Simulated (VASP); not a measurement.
# Nb in VASP: single point with PBE

Aim: the single point of Nb with PBE.

Everything below comes from runs of VASP 6.6.1. Logs are shortened: lines on timing, memory, paths and dates and some standing lists are left out, and cuts for length are marked.

### 1 The cell of the first run

The cell holds a slab with vacuum, 3 atoms: a = 2.868 Å, b = 2.868 Å, c = 18.683 Å, α = 90.00°, β = 90.00°, γ = 109.47°.

### 2 Single point, PBE

The input, INCAR:

```
PREC = Accurate
ENCUT = 400
EDIFF = 1E-6
ISMEAR = 0
SIGMA = 0.1
LREAL = False
LASPH = True
NELM = 120
ALGO = Normal
ISIF = 2
LWAVE = False
LCHARG = False
LDIPOL = True
IDIPOL = 3
DIPOL = 0.5 0.5 0.496
GGA = PE
NBANDS = 26
GGA_COMPAT = False
NELMDL = -8
```

The input, KPOINTS:

```
regular mesh
0
Gamma
  11 11 1
```

The input, POSCAR:

```
Nb
1.0
    2.8675105722      0.0000000000      0.0000000000
   -0.9558368574      2.7035148943      0.0000000000
    0.0000000000      0.0000000000     18.6826251559
Nb
3
Direct
    0.5000000000      0.5000000000      0.3746796792
    0.0000000000      0.0000000000      0.4960901817
    0.5000000000      0.5000000000      0.6174911658
```

Potentials or basis: VASP PAW PBE potentials, release 64 (Nb_sv).

Run with:

```bash
> cat potpaw_PBE.64/Nb_sv/POTCAR > POTCAR
> mpirun -np 1 vasp_std > vasp.out
```

OUTCAR:

```text
PREC = Accurate
   ENCUT = 400
   EDIFF = 1E-6
   ISMEAR = 0
   LREAL = False
   LASPH = True
   NELM = 120
   ISIF = 2
   GGA = PE
   NELMDL = -8

 ion  position               nearest neighbor table
   1  0.500  0.500  0.375-   2 2.81   2 2.81
   2  0.000  0.000  0.496-   3 2.81   3 2.81   1 2.81   1 2.81
   3  0.500  0.500  0.617-   2 2.81   2 2.81

  LATTYP: Found a base centered orthorhombic cell.
 ALAT       =     3.3111160015
 B/A-ratio  =     1.4142135624
 C/A-ratio  =     5.6423952369

  Lattice vectors:

 A1 = (   2.8675105722,   0.0000000000,   0.0000000000)
 A2 = (  -0.9558368574,   2.7035148943,   0.0000000000)
 A3 = (   0.0000000000,   0.0000000000,  18.6826251559)

Analysis of symmetry for initial positions (statically):
=====================================================================
 Subroutine PRICEL returns:
 Original cell was already a primitive cell.

 Routine SETGRP: Setting up the symmetry group for a
 base centered orthorhombic supercell.

 Subroutine GETGRP returns: Found  8 space group operations
 (whereof  4 operations were pure point group operations)
 out of a pool of  8 trial point group operations.

The static configuration has the point symmetry C_2v.
 The point group associated with its full space group is D_2h.

Analysis of symmetry for dynamics (positions and initial velocities):
=====================================================================
 Subroutine PRICEL returns:
 Original cell was already a primitive cell.

 Routine SETGRP: Setting up the symmetry group for a
 base centered orthorhombic supercell.

 Subroutine GETGRP returns: Found  8 space group operations
 (whereof  4 operations were pure point group operations)
 out of a pool of  8 trial point group operations.

The dynamic configuration has the point symmetry C_2v.
 The point group associated with its full space group is D_2h.

 Subroutine INISYM returns: Found  8 space group operations
 (whereof  4 operations are pure point group operations),
 and found     1 'primitive' translations

----------------------------------------------------------------------------------------

                                     Primitive cell

  volume of cell :     144.8344

  direct lattice vectors                    reciprocal lattice vectors
     2.867510572  0.000000000  0.000000000     0.348734547  0.123296281  0.000000000
    -0.955836857  2.703514894  0.000000000     0.000000000  0.369888844  0.000000000
     0.000000000  0.000000000 18.682625156     0.000000000  0.000000000  0.053525668

  length of vectors
     2.867510572  2.867510572 18.682625156     0.369888844  0.369888844  0.053525668

  position of ions in fractional coordinates (direct lattice)
     0.500000000  0.500000000  0.374679679
     0.000000000  0.000000000  0.496090182
     0.500000000  0.500000000  0.617491166

  ion indices of the primitive-cell ions
   primitive index   ion index
                 1           1
                 2           2
                 3           3

----------------------------------------------------------------------------------------

 KPOINTS: regular mesh

Automatic generation of k-mesh.
 Grid dimensions read from file:
 generate k-points for:   11   11    1

 Generating k-lattice:

  Cartesian coordinates                     Fractional coordinates (reciprocal lattice)
     0.031703141  0.011208753  0.000000000     0.090909091 -0.000000000  0.000000000
     0.000000000  0.033626259  0.000000000     0.000000000  0.090909091  0.000000000
     0.000000000  0.000000000  0.053525668     0.000000000  0.000000000  1.000000000

  Length of vectors
     0.033626259  0.033626259  0.053525668

  Shift w.r.t. Gamma in fractional coordinates (k-lattice)
     0.000000000  0.000000000  0.000000000

 Subroutine IBZKPT returns following result:
 ===========================================

 Found     36 irreducible k-points:

 Following reciprocal coordinates:
            Coordinates               Weight
  0.000000  0.000000  0.000000      1.000000
  0.090909  0.000000  0.000000      4.000000
  0.181818 -0.000000  0.000000      4.000000
  0.272727 -0.000000  0.000000      4.000000
  0.363636  0.000000  0.000000      4.000000
  0.454545 -0.000000  0.000000      4.000000
[... 16 lines left out ...]
 -0.272727  0.181818  0.000000      4.000000
 -0.181818  0.181818  0.000000      2.000000
 [... further k-points ...]
   k-points           NKPTS =     36   k-points in BZ     NKDIM =     36   number of bands    NBANDS=     26
   number of dos      NEDOS =    301   number of ions     NIONS =      3
   total plane-waves  NPLWV =  50400
   dimension x,y,z NGX =    20 NGY =   20 NGZ =  126
   dimension x,y,z NGXF=    40 NGYF=   40 NGZF=  252
   ions per type =               3
   NGX,Y,Z   is equivalent  to a cutoff of  11.60, 11.60, 11.21 a.u.
   NGXF,Y,Z  is equivalent  to a cutoff of  23.19, 23.19, 22.42 a.u.
 SYSTEM =  unknown system
   PREC   = accura    normal or accurate (medium, high low for compatibility)
   ISTART =      0    job   : 0-new  1-cont  2-samecut
   ICHARG =      2    charge: 1-file 2-atom 10-const
   ISPIN  =      1    spin polarized calculation?
   LNONCOLLINEAR =      F non collinear calculations
   LSORBIT =      F    spin-orbit coupling
   LASPH  =      T    aspherical Exc in radial PAW
   ENCUT  =  400.0 eV  29.40 Ry    5.42 a.u.   4.68  4.68 30.47*2*pi/ulx,y,z
   NELM   =    120;   NELMIN=  2; NELMDL= -8     # of ELM steps
   EDIFF  = 0.1E-05   stopping-criterion for ELM
   LREAL  =      F    real-space projection
   EDIFFG = 0.1E-04   stopping-criterion for IOM
   NSW    =      0    number of steps for IOM
   IBRION =     -1    ionic relax: 0-MD 1-quasi-New 2-CG
   NFREE  =      0    steps in history (QN), initial steepest desc. (CG)
   ISIF   =      2    stress and relaxation
   ISYM   =      2    0-nonsym 1-usesym 2-fastsym
   POTIM  = 0.5000    time-step for ionic-motion
   TEBEG  =    0.0;   TEEND  =   0.0 temperature during run
   PSTRESS=    0.0 pullay stress
   NELECT =      39.0000    total number of electrons
   NUPDOWN=      -1.0000    fix difference up-down
   EMIN   =  10.00;   EMAX   =-10.00  energy-range for DOS
   EFERMI =   0.00;   METHOD = LEGACY
   ISMEAR =     0;   SIGMA  =   0.10  broadening in eV -4-tet -1-fermi 0-gaus
   EFERMI_NEDOS =   21; number of points for ismear=-14 and -15
   IALGO  =     38    algorithm
   IMIX   =      4    mixing-type and parameters
     AMIX     =   0.40;   BMIX     =  1.00
     AMIX_MAG =   1.60;   BMIX_MAG =  1.00
  volume/ion in A,a.u.               =      48.28       325.80
  Fermi-wavevector in a.u.,A,eV,Ry     =   1.057156  1.997735 15.205587  1.117579
  Thomas-Fermi vector in A             =   2.192419
   LORBIT       =      0    0 simple, 1 ext, 2 COOP (PROOUT), +10 PAW based schemes
   GGA     = PE    functional components
   LHFCALC =     F    Hartree Fock is set to
   AEXX    =    0.0000 exact exchange contribution
   IVDW    =     0    specifies the selected vdW correction
   LEPSILON=     F    determine dielectric tensor
   LRPA    =     F    only Hartree local field effects (RPA)
 non-spin polarized calculation
 Gauss-broadening in eV      SIGMA  =   0.10
  energy-cutoff  :      400.00
  volume of cell :      144.83
 maximum number of plane-waves:      2661
   NGX =  9   NGY =  9   NGZ = 61

 dipolmoment           0.000000      0.000000     -0.000016 electrons x Angstroem

 number of electron      38.9999996 magnetization

 dipolmoment           0.000000      0.000000      0.002075 electrons x Angstroem

 Free energy of the ion-electron system (eV)
  ---------------------------------------------------
  ext. energy  EPLUGINS =         0.00000000
  ---------------------------------------------------
  free energy    TOTEN  =       -28.61758348 eV

  energy without entropy =      -28.59601595  energy(sigma->0) =      -28.60679971

 E-fermi :   1.5653     XC(G=0):  -5.7815

 val. band max:        1.5482392041   @ k =   0.0909   0.0000   0.0000
 cond. band min:       1.5723691569   @ k =  -0.3636   0.1818   0.0000
 fundamental gap:      0.0241299528
 Fermi energy:         1.5652765029

 k-point     1 :       0.0000    0.0000    0.0000
  band No.  band energies     occupation
      1     -53.1241      2.00000
      2     -53.0814      2.00000
      3     -52.7863      2.00000
      4     -29.6528      2.00000
      5     -29.2471      2.00000
      6     -28.7888      2.00000
[... 18 lines left out ...]
     25       4.1235      0.00000
     26       4.3151      0.00000

 k-point     2 :       0.0909    0.0000    0.0000
  band No.  band energies     occupation
      1     -53.1126      2.00000
      2     -53.0719      2.00000
      3     -52.7795      2.00000
      4     -29.6292      2.00000
      5     -29.2554      2.00000
      6     -28.8211      2.00000
[... 18 lines left out ...]
     25       4.0770      0.00000
     26       4.2239      0.00000

 k-point     3 :       0.1818   -0.0000    0.0000
  band No.  band energies     occupation
      1     -53.0814      2.00000
      2     -53.0460      2.00000
      3     -52.7615      2.00000
      4     -29.5675      2.00000
      5     -29.2905      2.00000
      6     -28.9673      2.00000
[... 18 lines left out ...]
     25       4.1226      0.00000
     26       4.1663      0.00000

 k-point     4 :       0.2727   -0.0000    0.0000
  band No.  band energies     occupation
      1     -53.0404      2.00000
      2     -53.0112      2.00000
      3     -52.7382      2.00000
      4     -29.5134      2.00000
      5     -29.3774      2.00000
      6     -29.1729      2.00000
[... 18 lines left out ...]
     25       4.2889      0.00000
     26       4.4122      0.00000
[... 496 lines left out ...]
      1     -52.9920      2.00000
      2     -52.9618      2.00000
      3     -52.6860      2.00000
      4     -29.4934      2.00000
      5     -29.3601      2.00000
      6     -29.3208      2.00000
[... 18 lines left out ...]
     25       4.1247      0.00000
     26       5.0538      0.00000

 k-point    23 :      -0.2727    0.1818    0.0000
  band No.  band energies     occupation
      1     -53.0282      2.00000
      2     -52.9930      2.00000
      3     -52.7081      2.00000
      4     -29.5019      2.00000
      5     -29.2288      2.00000
      6     -29.1137      2.00000
[... 18 lines left out ...]
     25       3.3361      0.00000
     26       3.6771      0.00000

 k-point    24 :      -0.1818    0.1818    0.0000
  band No.  band energies     occupation
      1     -53.0615      2.00000
      2     -53.0229      2.00000
      3     -52.7333      2.00000
      4     -29.5542      2.00000
      5     -29.2048      2.00000
      6     -28.9322      2.00000
[... 18 lines left out ...]
     25       3.0668      0.00000
     26       3.2651      0.00000

 [... further k-points ...]

------------------------ aborting loop because EDIFF is reached ----------------------------------------

 vacuum level on the upper side and lower side of the slab       (xc-potential included)        -0.183        -0.222

  FORCE on cell =-STRESS in cart. coord.  units (eV):
  Direction    XX          YY          ZZ          XY          YZ          ZX
  --------------------------------------------------------------------------------------
  -------------------------------------------------------------------------------------
  Total       -3.7517636     -3.2401969     -0.3116961      0.7234646      0.0000000      0.0000000
  in kB      -41.5025094    -35.8434905     -3.4480237      8.0030613      0.0000000      0.0000000
  external PRESSURE =     -26.9313412 kB  Pullay stress =       0.0000000 kB

 VOLUME and BASIS-vectors are now :
 -----------------------------------------------------------------------------
  energy-cutoff  :      400.00
  volume of cell :      144.83
      direct lattice vectors                 reciprocal lattice vectors
     2.867510572  0.000000000  0.000000000     0.348734547  0.123296281  0.000000000
    -0.955836857  2.703514894  0.000000000     0.000000000  0.369888844  0.000000000
     0.000000000  0.000000000 18.682625156     0.000000000  0.000000000  0.053525668

 POSITION                                       TOTAL-FORCE (eV/Angst)
 -----------------------------------------------------------------------------------
      0.95584      1.35176      7.00000         0.000000      0.000000      0.005026
      0.00000      0.00000      9.26827         0.000000      0.000000      0.000000
      0.95584      1.35176     11.53636        -0.000000      0.000000     -0.005026
 -----------------------------------------------------------------------------------
    total drift:                                0.000000      0.000000      0.594197

  FREE ENERGIE OF THE ION-ELECTRON SYSTEM (eV)
  ---------------------------------------------------
  free  energy   TOTEN  =       -28.6175834768 eV

  energy  without entropy=      -28.5960159519  energy(sigma->0) =      -28.60679971

 vacuum level on the upper side and lower side of the slab         5.944         5.904
```

It took 2.6 min on 1 thread of Intel Xeon (Emerald Rapids), shared host; peak memory 0.24 GiB.

Results:

```
Free energy            : -28.6176 eV
Largest force          : 0.005 eV/Å
Band gap on the k mesh : zero (an odd number of electrons rules out a gap without spin polarisation)
```

Forces on the atoms (eV/Å):
```
Nb   0.000  0.000  0.005
Nb   0.000  0.000  0.000
Nb   0.000  0.000 -0.005
```

Levels at points of the mesh, in eV from the Fermi level:
```
           k point  band 16  band 17  band 18  band 19  band 20  band 21  band 22  band 23
(0.00, 0.00, 0.00)    -1.68    -1.00    -0.54    -0.20    -0.05     0.35     0.61     1.59
```

The gap in the log of VASP goes by the Fermi energy; the results here count the filled bands.